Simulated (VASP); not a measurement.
# InSb in VASP: notebook

InSb is run at these levels: PBE+D3(BJ); tasks: single point.

All numbers are computed with VASP 6.6.1; they aren't measurements. Logs are shortened: lines on timing, memory, paths and dates and some standing lists are left out, and cuts for length are marked.

### 1 The cell of the first run

The cell holds a slab with vacuum, 2 atoms: a = 4.728 Å, b = 4.728 Å, c = 28.000 Å, α = 90.00°, β = 90.00°, γ = 120.00°.

### 2 Single point, PBE+D3(BJ)

INCAR reads:

```
SYSTEM = InSb
PREC = Accurate ; ENCUT = 400
EDIFF = 1E-6 ; ISMEAR = 0
SIGMA = 0.02 ; LREAL = .False.
LASPH = .True. ; NELM = 120
ALGO = Normal ; ISIF = 2
LWAVE = .False. ; LCHARG = .True.
LDIPOL = .True. ; IDIPOL = 3
DIPOL = 0.5 0.5 0.500 ; GGA = PE
IVDW = 12 ; LELF = .True.
LVHAR = .True. ; LVACPOTAV = .True.
NBANDS = 16 ; GGA_COMPAT = .False.
NELMDL = -8
```

KPOINTS reads:

```
regular mesh
0
Gamma
  9 9 1
  0 0 0
```

POSCAR reads:

```
InSb
1.0
    4.7280000000      0.0000000000      0.0000000000
   -2.3640000000      4.0945681091      0.0000000000
    0.0000000000      0.0000000000     28.0000000000
In Sb
1 1
Direct
    0.3333333333      0.6666666667      0.5000000000
    0.6666666667      0.3333333333      0.5000000000
```

Potentials or basis: VASP PAW PBE potentials, release 64 (In_d, Sb).

Command:

```console
$ cat potpaw_PBE.64/In_d/POTCAR potpaw_PBE.64/Sb/POTCAR > POTCAR
$ mpirun -np 1 vasp_std > vasp.out
```

OUTCAR:

```text
SYSTEM = InSb
   PREC = Accurate
   ENCUT = 400
   EDIFF = 1E-6
   ISMEAR = 0
   LREAL = .False.
   LASPH = .True.
   NELM = 120
   ISIF = 2
   GGA = PE
   IVDW = 12
   NELMDL = -8
 IVDW          = 12

 ion  position               nearest neighbor table
   1  0.333  0.667  0.500-   2 2.73   2 2.73   2 2.73
   2  0.667  0.333  0.500-   1 2.73   1 2.73   1 2.73

  LATTYP: Found a hexagonal cell.
 ALAT       =     4.7280000000
 C/A-ratio  =     5.9221658206

  Lattice vectors:

 A1 = (   4.7280000000,   0.0000000000,   0.0000000000)
 A2 = (  -2.3640000000,   4.0945681091,   0.0000000000)
 A3 = (   0.0000000000,   0.0000000000,  28.0000000000)

Analysis of symmetry for initial positions (statically):
=====================================================================
 Subroutine PRICEL returns:
 Original cell was already a primitive cell.

 Routine SETGRP: Setting up the symmetry group for a
 hexagonal supercell.

 Subroutine GETGRP returns: Found 12 space group operations
 (whereof 12 operations were pure point group operations)
 out of a pool of 24 trial point group operations.

The static configuration has the point symmetry D_3h.

Analysis of symmetry for dynamics (positions and initial velocities):
=====================================================================
 Subroutine PRICEL returns:
 Original cell was already a primitive cell.

 Routine SETGRP: Setting up the symmetry group for a
 hexagonal supercell.

 Subroutine GETGRP returns: Found 12 space group operations
 (whereof 12 operations were pure point group operations)
 out of a pool of 24 trial point group operations.

The dynamic configuration has the point symmetry D_3h.

 Subroutine INISYM returns: Found 12 space group operations
 (whereof 12 operations are pure point group operations),
 and found     1 'primitive' translations

----------------------------------------------------------------------------------------

                                     Primitive cell

  volume of cell :     542.0553

  direct lattice vectors                    reciprocal lattice vectors
     4.728000000  0.000000000  0.000000000     0.211505922  0.122113001  0.000000000
    -2.364000000  4.094568109  0.000000000     0.000000000  0.244226002  0.000000000
     0.000000000  0.000000000 28.000000000     0.000000000  0.000000000  0.035714286

  length of vectors
[... 71 lines left out ...]
   EDIFFG = 0.1E-04   stopping-criterion for IOM
   NSW    =      0    number of steps for IOM
   IBRION =     -1    ionic relax: 0-MD 1-quasi-New 2-CG
   NFREE  =      0    steps in history (QN), initial steepest desc. (CG)
   ISIF   =      2    stress and relaxation
   ISYM   =      2    0-nonsym 1-usesym 2-fastsym
   POTIM  = 0.5000    time-step for ionic-motion
   TEBEG  =    0.0;   TEEND  =   0.0 temperature during run
   PSTRESS=    0.0 pullay stress
   NELECT =      18.0000    total number of electrons
   NUPDOWN=      -1.0000    fix difference up-down
   EMIN   =  10.00;   EMAX   =-10.00  energy-range for DOS
   EFERMI =   0.00;   METHOD = LEGACY
   ISMEAR =     0;   SIGMA  =   0.02  broadening in eV -4-tet -1-fermi 0-gaus
   EFERMI_NEDOS =   21; number of points for ismear=-14 and -15
   IALGO  =     38    algorithm
   IMIX   =      4    mixing-type and parameters
     AMIX     =   0.40;   BMIX     =  1.00
     AMIX_MAG =   1.60;   BMIX_MAG =  1.00
  volume/ion in A,a.u.               =     271.03      1828.98
  Fermi-wavevector in a.u.,A,eV,Ry     =   0.526200  0.994374  3.767274  0.276887
  Thomas-Fermi vector in A             =   1.546783
   LORBIT       =      0    0 simple, 1 ext, 2 COOP (PROOUT), +10 PAW based schemes
   GGA     = PE    functional components
   LHFCALC =     F    Hartree Fock is set to
   AEXX    =    0.0000 exact exchange contribution
   IVDW    =    12    specifies the selected vdW correction
   LEPSILON=     F    determine dielectric tensor
   LRPA    =     F    only Hartree local field effects (RPA)
 non-spin polarized calculation
 Gauss-broadening in eV      SIGMA  =   0.02
  energy-cutoff  :      400.00
  volume of cell :      542.06
 maximum number of plane-waves:      9913
 NGX is ok and might be reduce to    32
   NGX = 15   NGY = 15   NGZ = 91

 dipolmoment           0.000000      0.000000     -0.000000 electrons x Angstroem

 number of electron      17.9999996 magnetization

 dipolmoment           0.000000      0.000000      0.000000 electrons x Angstroem

 Free energy of the ion-electron system (eV)
  ---------------------------------------------------
  ext. energy  EPLUGINS =         0.00000000
  ---------------------------------------------------
  free energy    TOTEN  =        -6.01332731 eV

  energy without entropy =       -6.01304870  energy(sigma->0) =       -6.01318801

 E-fermi :  -3.5959     XC(G=0):  -1.5506

 val. band max:       -3.7564798804   @ k =   0.3333   0.2222   0.0000
 cond. band min:      -3.5959269420   @ k =   0.3333   0.3333   0.0000
 fundamental gap:      0.1605529384
 Fermi energy:        -3.5959269420

 k-point     1 :       0.0000    0.0000    0.0000
  band No.  band energies     occupation
      1     -18.4019      2.00000
      2     -18.3550      2.00000
      3     -18.3550      2.00000
      4     -18.2796      2.00000
      5     -18.2796      2.00000
      6     -13.3370      2.00000
[... 205 lines left out ...]
      3     -18.3120      2.00000
      4     -18.2886      2.00000
      5     -18.2827      2.00000
      6     -12.0847      2.00000
[... 8 lines left out ...]
     15       2.7331      0.00000
     16       3.1567      0.00000

------------------------ aborting loop because EDIFF is reached ----------------------------------------

 Edisp (eV)   -0.27275

 E8    (eV) :    -0.1394

  FORCE on cell =-STRESS in cart. coord.  units (eV):
  Direction    XX          YY          ZZ          XY          YZ          ZX
  --------------------------------------------------------------------------------------
  -------------------------------------------------------------------------------------
  Total       0.30412     0.30412    -0.02005     0.00000     0.00000     0.00000
  in kB       0.89890     0.89890    -0.05927     0.00000     0.00000     0.00000
  external pressure =        0.58 kB  Pullay stress =        0.00 kB

 VOLUME and BASIS-vectors are now :
 -----------------------------------------------------------------------------
  energy-cutoff  :      400.00
  volume of cell :      542.06
      direct lattice vectors                 reciprocal lattice vectors
     4.728000000  0.000000000  0.000000000     0.211505922  0.122113001  0.000000000
    -2.364000000  4.094568109  0.000000000     0.000000000  0.244226002  0.000000000
     0.000000000  0.000000000 28.000000000     0.000000000  0.000000000  0.035714286

 POSITION                                       TOTAL-FORCE (eV/Angst)
 -----------------------------------------------------------------------------------
     -0.00000      2.72971     14.00000         0.000000     -0.000000      0.000000
      2.36400      1.36486     14.00000        -0.000000      0.000000      0.000000
 -----------------------------------------------------------------------------------
    total drift:                               -0.000000      0.000000     -0.000000

  FREE ENERGIE OF THE ION-ELECTRON SYSTEM (eV)
  ---------------------------------------------------
  free  energy   TOTEN  =        -6.2860743516 eV

  energy  without entropy=       -6.2857957395  energy(sigma->0) =       -6.28593505

 vacuum level on the upper side and lower side of the slab         1.233         1.233
```

OSZICAR:

```text
N       E                     dE             d eps       ncg     rms          rms(c)
DAV:   1     0.877657021527E+02    0.87766E+02   -0.54857E+03   480   0.589E+02
DAV:   2    -0.228497817815E+00   -0.87994E+02   -0.86785E+02   488   0.190E+02
DAV:   3    -0.607744191957E+01   -0.58489E+01   -0.58340E+01   496   0.550E+01
[... 16 lines left out ...]
DAV:  20    -0.601330535098E+01   -0.14090E-04   -0.28594E-07   392   0.299E-03    0.177E-03
DAV:  21    -0.601332125083E+01   -0.15900E-04   -0.45918E-07   360   0.460E-03    0.196E-03
DAV:  22    -0.601332342485E+01   -0.21740E-05   -0.11381E-07   328   0.238E-03    0.772E-04
DAV:  23    -0.601332665570E+01   -0.32308E-05   -0.59002E-08   376   0.912E-04    0.471E-04
DAV:  24    -0.601332731253E+01   -0.65683E-06   -0.82267E-09   408   0.687E-04
   1 F= -.62860744E+01 E0= -.62859350E+01  d E =-.278612E-03
```

Wall time 2.7 min (1 thread of Intel Xeon 8481C, shared host); peak memory 0.48 GiB.

What came out:

| Item | Value |
| --- | --- |
| Free energy | -6.2861 eV |
| Band gap on the k mesh | zero (bands 9 and 10 overlap by 0.77 eV) |
| Dispersion energy per atom | -0.136 eV |

Caveat: spin-orbit coupling is left out, which moves the levels of the heavy elements.

### 3 Single point, PBE+D3(BJ)

This run uses another cell than the first one.

INCAR reads:

```
SYSTEM = InSb
PREC     = Accurate       ! precision mode
ENCUT    = 400            ! plane-wave cutoff, eV
EDIFF    = 1E-6           ! SCF threshold, eV
ISMEAR   = 0              ! smearing method
SIGMA    = 0.02           ! smearing width, eV
LREAL    = .False.        ! projectors in reciprocal space
LASPH    = .True.         ! aspherical terms in the spheres
NELM     = 120            ! most SCF steps
ALGO     = Normal         ! electronic algorithm
ISIF     = 2              ! what is computed and relaxed
LWAVE    = .False.        ! write WAVECAR
LCHARG   = .False.        ! write CHGCAR
LDIPOL   = .True.       
IDIPOL   = 3            
DIPOL    = 0.5 0.5 0.500
GGA      = PE             ! functional
IVDW     = 12             ! dispersion correction
NBANDS   = 16             ! bands
GGA_COMPAT= .False.      
NELMDL   = -8
```

KPOINTS is that of step 2.

POSCAR reads:

```
InSb
1.0
    4.5040000000      0.0000000000      0.0000000000
   -2.2520000000      3.9005784186      0.0000000000
    0.0000000000      0.0000000000     28.0000000000
In Sb
1 1
Direct
    0.3333333333      0.6666666667      0.5000000000
    0.6666666667      0.3333333333      0.5000000000
```

Potentials or basis: VASP PAW PBE potentials, release 64 (In_d, Sb).

Command:

```console
$ cat potpaw_PBE.64/In_d/POTCAR potpaw_PBE.64/Sb/POTCAR > POTCAR
$ mpirun -np 1 vasp_std > vasp.out
```

It took 4.7 min on 1 thread of Intel Xeon 8481C, shared host; peak memory 0.44 GiB.

It converged, with:

```yaml
Free_energy: -6.0634 eV
Band_gap_on_the_k_mesh: 0.17 eV (least direct gap 0.74 eV)
Dispersion_energy_per_atom: -0.154 eV
```

Levels at points of the mesh, in eV from the valence-band top:
```tsv
k point	band 5	band 6	band 7	band 8	band 9	band 10	band 11	band 12	band 13	band 14
(0.00, 0.00, 0.00)	-14.70	-10.18	-1.91	-0.57	-0.57	0.17	3.71	3.95	3.95	4.50
```

Caveat: semilocal functionals underestimate gaps, and a narrow one can read as zero; spin-orbit coupling is left out, which moves the levels of the heavy elements.

### 4 Single point, PBE+D3(BJ)

This run uses another cell than the first one.

INCAR is that of step 3.

KPOINTS is that of step 3.

POSCAR reads:

```
InSb
1.0
    4.3550000000      0.0000000000      0.0000000000
   -2.1775000000      3.7715406335      0.0000000000
    0.0000000000      0.0000000000     28.0000000000
In Sb
1 1
Direct
    0.3333333333      0.6666666667      0.5000000000
    0.6666666667      0.3333333333      0.5000000000
```

Potentials or basis: VASP PAW PBE potentials, release 64 (In_d, Sb).

Command:

```console
$ cat potpaw_PBE.64/In_d/POTCAR potpaw_PBE.64/Sb/POTCAR > POTCAR
$ mpirun -np 1 vasp_std > vasp.out
```

OUTCAR:

```text
SYSTEM = InSb
   PREC = Accurate
   ENCUT = 400
   EDIFF = 1E-6
   ISMEAR = 0
   LREAL = .False.
   LASPH = .True.
   NELM = 120
   ISIF = 2
   GGA = PE
   IVDW = 12
   NELMDL = -8
 IVDW          = 12

 ion  position               nearest neighbor table
   1  0.333  0.667  0.500-   2 2.51   2 2.51   2 2.51
   2  0.667  0.333  0.500-   1 2.51   1 2.51   1 2.51

  LATTYP: Found a hexagonal cell.
 ALAT       =     4.3550000000
 C/A-ratio  =     6.4293915040

  Lattice vectors:

 A1 = (   4.3550000000,   0.0000000000,   0.0000000000)
 A2 = (  -2.1775000000,   3.7715406335,   0.0000000000)
 A3 = (   0.0000000000,   0.0000000000,  28.0000000000)

Analysis of symmetry for initial positions (statically):
=====================================================================
 Subroutine PRICEL returns:
 Original cell was already a primitive cell.

 Routine SETGRP: Setting up the symmetry group for a
 hexagonal supercell.

 Subroutine GETGRP returns: Found 12 space group operations
 (whereof 12 operations were pure point group operations)
 out of a pool of 24 trial point group operations.

The static configuration has the point symmetry D_3h.

Analysis of symmetry for dynamics (positions and initial velocities):
=====================================================================
 Subroutine PRICEL returns:
 Original cell was already a primitive cell.

 Routine SETGRP: Setting up the symmetry group for a
 hexagonal supercell.

 Subroutine GETGRP returns: Found 12 space group operations
 (whereof 12 operations were pure point group operations)
 out of a pool of 24 trial point group operations.

The dynamic configuration has the point symmetry D_3h.

 Subroutine INISYM returns: Found 12 space group operations
 (whereof 12 operations are pure point group operations),
 and found     1 'primitive' translations

----------------------------------------------------------------------------------------

[... 103 lines left out ...]
   LORBIT       =      0    0 simple, 1 ext, 2 COOP (PROOUT), +10 PAW based schemes
   GGA     = PE    functional components
   LHFCALC =     F    Hartree Fock is set to
   AEXX    =    0.0000 exact exchange contribution
   IVDW    =    12    specifies the selected vdW correction
   LEPSILON=     F    determine dielectric tensor
   LRPA    =     F    only Hartree local field effects (RPA)
 non-spin polarized calculation
 Gauss-broadening in eV      SIGMA  =   0.02
  energy-cutoff  :      400.00
  volume of cell :      459.90
 maximum number of plane-waves:      8421
   NGX = 15   NGY = 15   NGZ = 91

 number of electron      17.9999995 magnetization

 dipolmoment           0.000000      0.000000      0.000000 electrons x Angstroem

 Free energy of the ion-electron system (eV)
  ---------------------------------------------------
  ext. energy  EPLUGINS =         0.00000000
  ---------------------------------------------------
  free energy    TOTEN  =        -5.30647552 eV

  energy without entropy =       -5.30647552  energy(sigma->0) =       -5.30647552

 E-fermi :  -3.2405     XC(G=0):  -1.6392

 val. band max:       -3.3774334632   @ k =   0.3333   0.3333   0.0000
 cond. band min:      -2.4178117983   @ k =   0.0000   0.0000   0.0000
 fundamental gap:      0.9596216649
 Fermi energy:        -3.2404964477

 k-point     1 :       0.0000    0.0000    0.0000
  band No.  band energies     occupation
      1     -18.3349      2.00000
      2     -18.3305      2.00000
      3     -18.3305      2.00000
      4     -18.0920      2.00000
      5     -18.0920      2.00000
      6     -13.8804      2.00000
[... 205 lines left out ...]
      3     -18.1873      2.00000
      4     -18.1172      2.00000
      5     -18.0991      2.00000
      6     -12.0153      2.00000
[... 8 lines left out ...]
     15       3.4646      0.00000
     16       3.8730      0.00000

------------------------ aborting loop because EDIFF is reached ----------------------------------------

 vacuum level on the upper side and lower side of the slab       (xc-potential included)        -0.006        -0.006

 Edisp (eV)   -0.33316

 E8    (eV) :    -0.1715

  FORCE on cell =-STRESS in cart. coord.  units (eV):
  Direction    XX          YY          ZZ          XY          YZ          ZX
  --------------------------------------------------------------------------------------
  -------------------------------------------------------------------------------------
  Total       8.39142     8.39142    -0.01982     0.00000    -0.00000     0.00000
  in kB      29.23351    29.23351    -0.06904     0.00000    -0.00000     0.00000
  external pressure =       19.47 kB  Pullay stress =        0.00 kB

 VOLUME and BASIS-vectors are now :
 -----------------------------------------------------------------------------
  energy-cutoff  :      400.00
  volume of cell :      459.90
      direct lattice vectors                 reciprocal lattice vectors
     4.355000000  0.000000000  0.000000000     0.229621125  0.132571818  0.000000000
    -2.177500000  3.771540633  0.000000000     0.000000000  0.265143637  0.000000000
     0.000000000  0.000000000 28.000000000     0.000000000  0.000000000  0.035714286

 POSITION                                       TOTAL-FORCE (eV/Angst)
 -----------------------------------------------------------------------------------
     -0.00000      2.51436     14.00000         0.000000      0.000000      0.000000
      2.17750      1.25718     14.00000        -0.000000      0.000000      0.000000
 -----------------------------------------------------------------------------------
    total drift:                               -0.000004      0.000003     -0.000000

  FREE ENERGIE OF THE ION-ELECTRON SYSTEM (eV)
  ---------------------------------------------------
  free  energy   TOTEN  =        -5.6396339912 eV

  energy  without entropy=       -5.6396339912  energy(sigma->0) =       -5.63963399

 vacuum level on the upper side and lower side of the slab         1.407         1.407
```

OSZICAR:

```text
N       E                     dE             d eps       ncg     rms          rms(c)
DAV:   1     0.944336812538E+02    0.94434E+02   -0.57464E+03   456   0.613E+02
DAV:   2     0.975362368466E+00   -0.93458E+02   -0.91540E+02   464   0.191E+02
DAV:   3    -0.541532304614E+01   -0.63907E+01   -0.63768E+01   480   0.601E+01
[... 17 lines left out ...]
DAV:  21    -0.530644881806E+01   -0.16642E-04   -0.62859E-07   376   0.495E-03    0.356E-03
DAV:  22    -0.530646653424E+01   -0.17716E-04   -0.79540E-07   368   0.246E-03    0.666E-04
DAV:  23    -0.530647007351E+01   -0.35393E-05   -0.59811E-08   376   0.108E-03    0.389E-04
DAV:  24    -0.530647532175E+01   -0.52482E-05   -0.21264E-07   344   0.112E-03    0.523E-04
DAV:  25    -0.530647552433E+01   -0.20258E-06   -0.36860E-09   424   0.739E-04
   1 F= -.56396340E+01 E0= -.56396340E+01  d E =-.121773E-23
```

stdout:

```text
POSCAR found type information on POSCAR InSb
 POSCAR found :  2 types and       2 ions
 scaLAPACK will be used
 LDA part: xc-table for (Slater+PW92), standard interpolation
 POSCAR, INCAR and KPOINTS ok, starting setup
 FFT: planning ... GRIDC
 FFT: planning ... GRID_SOFT
 FFT: planning ... GRID
 WAVECAR not read
 entering main loop
```

Run time: 1.8 min. Hardware: 1 thread of Intel Xeon 8481C, shared host; peak memory 0.4 GiB.

Results:

| Quantity | Value |
| --- | --- |
| Free energy | -5.6396 eV |
| Band gap on the k mesh | 0.96 eV (least direct gap 1.33 eV) |
| Dispersion energy per atom | -0.167 eV |

Caveat: spin-orbit coupling is left out, which moves the levels of the heavy elements.

### 5 The runs side by side

```tsv
cell	gap on the mesh (eV)
a = 4.728, b = 4.728, c = 28.000 Å, angles 90.0, 90.0, 120.0°, 2 atoms	none
a = 4.504, b = 4.504, c = 28.000 Å, angles 90.0, 90.0, 120.0°, 2 atoms	0.17
a = 4.355, b = 4.355, c = 28.000 Å, angles 90.0, 90.0, 120.0°, 2 atoms	0.96
```

Alike in all rows: task single point; level PBE+D3(BJ); potentials or basis VASP PAW PBE potentials, release 64 (In_d, Sb); no spin polarisation; k mesh 9 × 9 × 1; cutoff (eV) 400; smearing gaussian 0.02 eV.

Caveats: spin-orbit coupling is left out, which moves the levels of the heavy elements; semilocal functionals underestimate gaps, and a narrow one can read as zero (at least some runs).

Absolute energies hang on the potentials; compare differences alone.

The gap in the log of VASP goes by the Fermi energy; the results here count the filled bands.